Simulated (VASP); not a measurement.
# TaTe (Pm-3m) in VASP: a series of runs

TaTe is run at these levels: HSE06; tasks: single point.

Program: VASP 6.6.1. These are calculated values, not measurements. Logs are shortened: lines on timing, memory, paths and dates and some standing lists are left out, and cuts for length are marked.

## 1. The cell of the first run

The structure is cubic, space group Pm-3m (No. 221). The conventional cell has a = 3.350 Å, b = 3.350 Å, c = 3.350 Å, α = 90.00°, β = 90.00°, γ = 90.00°. Ta (site symmetry m-3m) has 8 Te at 2.90 Å and 6 Ta at 3.35 Å within 3.8 Å. Te (site symmetry m-3m) has 8 Ta at 2.90 Å and 6 Te at 3.35 Å within 3.8 Å.

## 2. Single point, HSE06

Input file POSCAR:

```
TaTe
1.0
    3.3502726546      0.0000000000      0.0000000000
    0.0000000000      3.3502726546      0.0000000000
    0.0000000000      0.0000000000      3.3502726546
Ta Te
1 1
Direct
    0.5000000000      0.5000000000      0.5000000000
    0.0000000000      0.0000000000      0.0000000000
```

Input file INCAR.step1:

```
PREC = Accurate ; ENCUT = 520
EDIFF = 1E-5 ; ISMEAR = -1
SIGMA = 0.05 ; LREAL = F
LASPH = T ; NELM = 100
ALGO = Normal ; ISIF = 2
LWAVE = T ; NBANDS = 16
GGA = PE
```

Input file INCAR.step2:

```
PREC = Accurate ; ENCUT = 520
EDIFF = 1E-6 ; ISMEAR = -1
SIGMA = 0.05 ; LREAL = F
LASPH = T ; NELM = 100
ALGO = Normal ; ISIF = 2
LWAVE = F ; LCHARG = T
GGA = PE ; LHFCALC = T
HFSCREEN = 0.2079 ; PRECFOCK = Normal
LELF = T ; LVHAR = T
NBANDS = 16 ; ISTART = 1
```

Input file KPOINTS:

```
regular mesh
0
Gamma
  4 4 4
```

Potentials or basis: VASP PAW PBE potentials, release 64 (Ta_pv, Te).

Run with:

```
$ cat potpaw_PBE.64/Ta_pv/POTCAR potpaw_PBE.64/Te/POTCAR > POTCAR
$ cp INCAR.step1 INCAR
$ mpirun -np 1 vasp_std > vasp.out
$ cp INCAR.step2 INCAR
$ mpirun -np 1 vasp_std > vasp.out
```

OUTCAR:

```text
PREC = Accurate
   ENCUT = 520
   EDIFF = 1E-6
   ISMEAR = -1
   LREAL = F
   LASPH = T
   NELM = 100
   ISIF = 2
   GGA = PE
   LHFCALC = T
   HFSCREEN = 0.2079
   PRECFOCK = Normal
   ISTART = 1

 ion  position               nearest neighbor table
   1  0.500  0.500  0.500-   2 2.90   2 2.90   2 2.90   2 2.90   2 2.90   2 2.90   2 2.90   2 2.90

   2  0.000  0.000  0.000-   1 2.90   1 2.90   1 2.90   1 2.90   1 2.90   1 2.90   1 2.90   1 2.90

  LATTYP: Found a simple cubic cell.
 ALAT       =     3.3502726546

  Lattice vectors:

 A1 = (   3.3502726546,   0.0000000000,   0.0000000000)
 A2 = (   0.0000000000,   3.3502726546,   0.0000000000)
 A3 = (   0.0000000000,   0.0000000000,   3.3502726546)

Analysis of symmetry for initial positions (statically):
=====================================================================
 Subroutine PRICEL returns:
 Original cell was already a primitive cell.

 Routine SETGRP: Setting up the symmetry group for a
 simple cubic supercell.

 Subroutine GETGRP returns: Found 48 space group operations
 (whereof 48 operations were pure point group operations)
 out of a pool of 48 trial point group operations.

The static configuration has the point symmetry O_h .

Analysis of symmetry for dynamics (positions and initial velocities):
=====================================================================
 Subroutine PRICEL returns:
 Original cell was already a primitive cell.

 Routine SETGRP: Setting up the symmetry group for a
 simple cubic supercell.

 Subroutine GETGRP returns: Found 48 space group operations
 (whereof 48 operations were pure point group operations)
 out of a pool of 48 trial point group operations.

The dynamic configuration has the point symmetry O_h .

 Subroutine INISYM returns: Found 48 space group operations
 (whereof 48 operations are pure point group operations),
 and found     1 'primitive' translations

----------------------------------------------------------------------------------------

                                     Primitive cell

  volume of cell :      37.6046

  direct lattice vectors                    reciprocal lattice vectors
     3.350272655  0.000000000  0.000000000     0.298483169  0.000000000  0.000000000
     0.000000000  3.350272655  0.000000000     0.000000000  0.298483169  0.000000000
     0.000000000  0.000000000  3.350272655     0.000000000  0.000000000  0.298483169

  length of vectors
     3.350272655  3.350272655  3.350272655     0.298483169  0.298483169  0.298483169

  position of ions in fractional coordinates (direct lattice)
     0.500000000  0.500000000  0.500000000
     0.000000000  0.000000000  0.000000000

  ion indices of the primitive-cell ions
   primitive index   ion index
                 1           1
                 2           2

----------------------------------------------------------------------------------------

 KPOINTS: regular mesh

Automatic generation of k-mesh.
 Grid dimensions read from file:
 generate k-points for:    4    4    4

 Generating k-lattice:

  Cartesian coordinates                     Fractional coordinates (reciprocal lattice)
     0.074620792  0.000000000  0.000000000     0.250000000  0.000000000  0.000000000
     0.000000000  0.074620792  0.000000000     0.000000000  0.250000000  0.000000000
     0.000000000  0.000000000  0.074620792     0.000000000  0.000000000  0.250000000

  Length of vectors
     0.074620792  0.074620792  0.074620792

  Shift w.r.t. Gamma in fractional coordinates (k-lattice)
     0.000000000  0.000000000  0.000000000

 Subroutine IBZKPT returns following result:
 ===========================================

 Found     10 irreducible k-points:

 Following reciprocal coordinates:
            Coordinates               Weight
  0.000000  0.000000  0.000000      1.000000
  0.250000  0.000000  0.000000      6.000000
  0.500000  0.000000  0.000000      3.000000
  0.250000  0.250000  0.000000     12.000000
  0.500000  0.250000  0.000000     12.000000
  0.500000  0.500000  0.000000      3.000000
  0.250000  0.250000  0.250000      8.000000
  0.500000  0.250000  0.250000     12.000000
  0.500000  0.500000  0.250000      6.000000
  0.500000  0.500000  0.500000      1.000000
   k-points           NKPTS =     10   k-points in BZ     NKDIM =     64   number of bands    NBANDS=     16
   number of dos      NEDOS =    301   number of ions     NIONS =      2
   total plane-waves  NPLWV =  21952
   dimension x,y,z NGX =    28 NGY =   28 NGZ =   28
   dimension x,y,z NGXF=    56 NGYF=   56 NGZF=   56
   ions per type =               1   1
   NGX,Y,Z   is equivalent  to a cutoff of  13.89, 13.89, 13.89 a.u.
   NGXF,Y,Z  is equivalent  to a cutoff of  27.79, 27.79, 27.79 a.u.
 SYSTEM =  unknown system
   PREC   = accura    normal or accurate (medium, high low for compatibility)
   ISTART =      1    job   : 0-new  1-cont  2-samecut
   ICHARG =      0    charge: 1-file 2-atom 10-const
   ISPIN  =      1    spin polarized calculation?
   LNONCOLLINEAR =      F non collinear calculations
   LSORBIT =      F    spin-orbit coupling
   LASPH  =      T    aspherical Exc in radial PAW
   ENCUT  =  520.0 eV  38.22 Ry    6.18 a.u.   6.23  6.23  6.23*2*pi/ulx,y,z
   NELM   =    100;   NELMIN=  2; NELMDL=  0     # of ELM steps
   EDIFF  = 0.1E-05   stopping-criterion for ELM
   LREAL  =      F    real-space projection
   EDIFFG = 0.1E-04   stopping-criterion for IOM
   NSW    =      0    number of steps for IOM
   IBRION =     -1    ionic relax: 0-MD 1-quasi-New 2-CG
   NFREE  =      0    steps in history (QN), initial steepest desc. (CG)
   ISIF   =      2    stress and relaxation
   ISYM   =      3    0-nonsym 1-usesym 2-fastsym
   POTIM  = 0.5000    time-step for ionic-motion
   TEBEG  =    0.0;   TEEND  =   0.0 temperature during run
   PSTRESS=    0.0 pullay stress
   NELECT =      17.0000    total number of electrons
   NUPDOWN=      -1.0000    fix difference up-down
   EMIN   =  10.00;   EMAX   =-10.00  energy-range for DOS
   EFERMI =   0.00;   METHOD = LEGACY
   ISMEAR =    -1;   SIGMA  =   0.05  broadening in eV -4-tet -1-fermi 0-gaus
   EFERMI_NEDOS =   21; number of points for ismear=-14 and -15
   IALGO  =     38    algorithm
   IMIX   =      1    mixing-type and parameters
     AMIX     =   0.40;   BMIX     =  1.00
     AMIX_MAG =   1.60;   BMIX_MAG =  1.00
  volume/ion in A,a.u.               =      18.80       126.88
  Fermi-wavevector in a.u.,A,eV,Ry     =   1.256447  2.374341 21.478975  1.578660
  Thomas-Fermi vector in A             =   2.390155
   LORBIT       =      0    0 simple, 1 ext, 2 COOP (PROOUT), +10 PAW based schemes
   GGA     = PE    functional components
   LHFCALC =     T    Hartree Fock is set to
   PRECFOCK=normal    Normal, Fast or Accurate (Low or Medium for compatibility)
   ENCUT4O =  -1.0   cutoff for four orbital integrals eV
   NKREDX  =     1    reduce k-point grid by
   NKREDY  =     1    reduce k-point grid by
   NKREDZ  =     1    reduce k-point grid by
   AEXX    =    0.2500 exact exchange contribution
   HFSCREEN=    0.2079 screening length (either q_TF or 0.3 A-1)
   HFSCREENC=   0.2079 screening length for correlation (either q_TF or 0.3 A-1)
   ENCUTFOCK=  -1.0 apply spherical cutoff to Coloumb kernel
   IVDW    =     0    specifies the selected vdW correction
   LEPSILON=     F    determine dielectric tensor
   LRPA    =     F    only Hartree local field effects (RPA)
 non-spin polarized calculation
  energy-cutoff  :      520.00
  volume of cell :       37.60
 maximum number of plane-waves:      1064
 NGX is ok and might be reduce to    28

 number of electron      16.9999997 magnetization

 Free energy of the ion-electron system (eV)
  ---------------------------------------------------
  ext. energy  EPLUGINS =         0.00000000
  ---------------------------------------------------
  free energy    TOTEN  =       -17.33593979 eV

  energy without entropy =      -17.32199268  energy(sigma->0) =      -17.32896623

 E-fermi :  10.9720     XC(G=0):  -9.9972

 val. band max:       10.2752038533   @ k =   0.2500   0.0000   0.0000
 cond. band min:      11.0428766951   @ k =   0.5000   0.5000   0.2500
 fundamental gap:      0.7676728418
 Fermi energy:        10.9719904652

 k-point     1 :       0.0000    0.0000    0.0000
  band No.  band energies     occupation
      1     -26.9538      2.00000
      2     -26.9538      2.00000
      3     -26.9538      2.00000
      4      -6.5738      2.00000
      5       6.7639      2.00000
      6       6.7639      2.00000
[... 8 lines left out ...]
     15      19.9698      0.00000
     16      23.8427      0.00000

 k-point     2 :       0.2500    0.0000    0.0000
  band No.  band energies     occupation
      1     -27.0767      2.00000
      2     -26.9380      2.00000
      3     -26.9380      2.00000
      4      -5.6418      2.00000
      5       3.2821      2.00000
      6       7.1857      2.00000
[... 8 lines left out ...]
     15      22.2112      0.00000
     16      22.2112      0.00000

 k-point     3 :       0.5000    0.0000    0.0000
  band No.  band energies     occupation
      1     -27.1981      2.00000
      2     -26.9225      2.00000
      3     -26.9225      2.00000
      4      -4.1132      2.00000
      5       0.2046      2.00000
      6       6.8619      2.00000
[... 8 lines left out ...]
     15      18.2565      0.00000
     16      18.2565      0.00000

 k-point     4 :       0.2500    0.2500    0.0000
  band No.  band energies     occupation
      1     -27.0620      2.00000
      2     -27.0598      2.00000
      3     -26.9254      2.00000
      4      -4.8952      2.00000
      5       3.4314      2.00000
      6       4.4641      2.00000
[... 8 lines left out ...]
     15      21.0768      0.00000
     16      21.2352      0.00000

 k-point     5 :       0.5000    0.2500    0.0000
  band No.  band energies     occupation
      1     -27.1818      2.00000
      2     -27.0450      2.00000
      3     -26.9127      2.00000
      4      -3.8156      2.00000
      5       1.3785      2.00000
      6       4.9468      2.00000
[... 8 lines left out ...]
     15      20.9448      0.00000
     16      21.1121      0.00000

 k-point     6 :       0.5000    0.5000    0.0000
  band No.  band energies     occupation
      1     -27.1653      2.00000
      2     -27.1653      2.00000
      3     -26.9023      2.00000
      4      -3.4443      2.00000
      5       3.4162      2.00000
      6       3.4162      2.00000
[... 8 lines left out ...]
     15      19.4495      0.00000
     16      21.5846      0.00000

 k-point     7 :       0.2500    0.2500    0.2500
  band No.  band energies     occupation
      1     -27.0510      2.00000
      2     -27.0433      2.00000
      3     -27.0433      2.00000
      4      -4.2404      2.00000
      5       4.3276      2.00000
      6       4.3276      2.00000
[... 8 lines left out ...]
     15      19.9373      0.00000
     16      22.5239      0.00000

 k-point     8 :       0.5000    0.2500    0.2500
  band No.  band energies     occupation
      1     -27.1652      2.00000
      2     -27.0347      2.00000
      3     -27.0271      2.00000
      4      -3.3047      2.00000
      5       2.1079      2.00000
      6       4.1219      2.00000
[... 8 lines left out ...]
     15      18.8389      0.00000
     16      21.5574      0.00000

 k-point     9 :       0.5000    0.5000    0.2500
  band No.  band energies     occupation
      1     -27.1482      2.00000
      2     -27.1481      2.00000
      3     -27.0170      2.00000
      4      -2.6077      2.00000
      5       2.8899      2.00000
      6       2.8899      2.00000
[... 8 lines left out ...]
     15      18.7042      0.00000
     16      20.9122      0.00000

 k-point    10 :       0.5000    0.5000    0.5000
  band No.  band energies     occupation
      1     -27.1308      2.00000
      2     -27.1308      2.00000
      3     -27.1308      2.00000
      4      -1.0603      2.00000
      5       2.4262      2.00000
      6       2.4262      2.00000
[... 8 lines left out ...]
     15      17.3732      0.00000
     16      17.3732      0.00000

------------------------ aborting loop because EDIFF is reached ----------------------------------------

  FORCE on cell =-STRESS in cart. coord.  units (eV):
  Direction    XX          YY          ZZ          XY          YZ          ZX
  --------------------------------------------------------------------------------------
  -------------------------------------------------------------------------------------
  Total        1.0413018      1.0413018      1.0413018      0.0000000      0.0000000      0.0000000
  in kB       44.3656379     44.3656379     44.3656379      0.0000000      0.0000000      0.0000000
  external PRESSURE =      44.3656379 kB  Pullay stress =       0.0000000 kB

 VOLUME and BASIS-vectors are now :
 -----------------------------------------------------------------------------
  energy-cutoff  :      520.00
  volume of cell :       37.60
      direct lattice vectors                 reciprocal lattice vectors
     3.350272655  0.000000000  0.000000000     0.298483169  0.000000000  0.000000000
     0.000000000  3.350272655  0.000000000     0.000000000  0.298483169  0.000000000
     0.000000000  0.000000000  3.350272655     0.000000000  0.000000000  0.298483169

 POSITION                                       TOTAL-FORCE (eV/Angst)
 -----------------------------------------------------------------------------------
      1.67514      1.67514      1.67514         0.000000      0.000000      0.000000
      0.00000      0.00000      0.00000         0.000000      0.000000      0.000000
 -----------------------------------------------------------------------------------
    total drift:                                0.000000      0.000000      0.000000

  FREE ENERGIE OF THE ION-ELECTRON SYSTEM (eV)
  ---------------------------------------------------
  free  energy   TOTEN  =       -17.3359397918 eV

  energy  without entropy=      -17.3219926766  energy(sigma->0) =      -17.32896623
```

Run time: 4.6 min. Hardware: 1 thread of AMD EPYC 9R45 (Zen 5), shared host; peak memory 0.23 GiB.

Results:

```yaml
Free_energy: -17.3359 eV
Pressure: 4.4 GPa
Band_gap_on_the_k_mesh: zero (an odd number of electrons rules out a gap without spin polarisation)
```

Levels at points of the mesh, in eV from the Fermi level:
| k point | band 6 | band 7 | band 8 | band 9 | band 10 | band 11 |
| --- | --- | --- | --- | --- | --- | --- |
| (0.00, 0.00, 0.00) | -4.21 | -2.32 | -2.32 | -2.32 | 1.46 | 1.46 |
| (0.50, 0.00, 0.00) | -4.11 | -4.11 | -3.26 | 1.73 | 2.85 | 4.19 |
| (0.50, 0.50, 0.00) | -7.56 | -4.73 | -0.72 | -0.72 | 0.12 | 1.68 |
| (0.50, 0.50, 0.50) | -8.55 | -8.55 | 1.07 | 1.07 | 1.07 | 3.48 |

Caveat: the k points lie up to 0.47 Å⁻¹ apart, too coarse for converged energies and pressures of a metal; the PAW data sets were made with another functional, which shifts forces and pressure a little; spin-orbit coupling is left out, which moves the levels of the heavy elements; an odd number of electrons without spin polarisation forces a metal; a magnetic or distorted state may lie lower.

[end of part 1 of 2]

The gap in the log of VASP goes by the Fermi energy; the results here count the filled bands.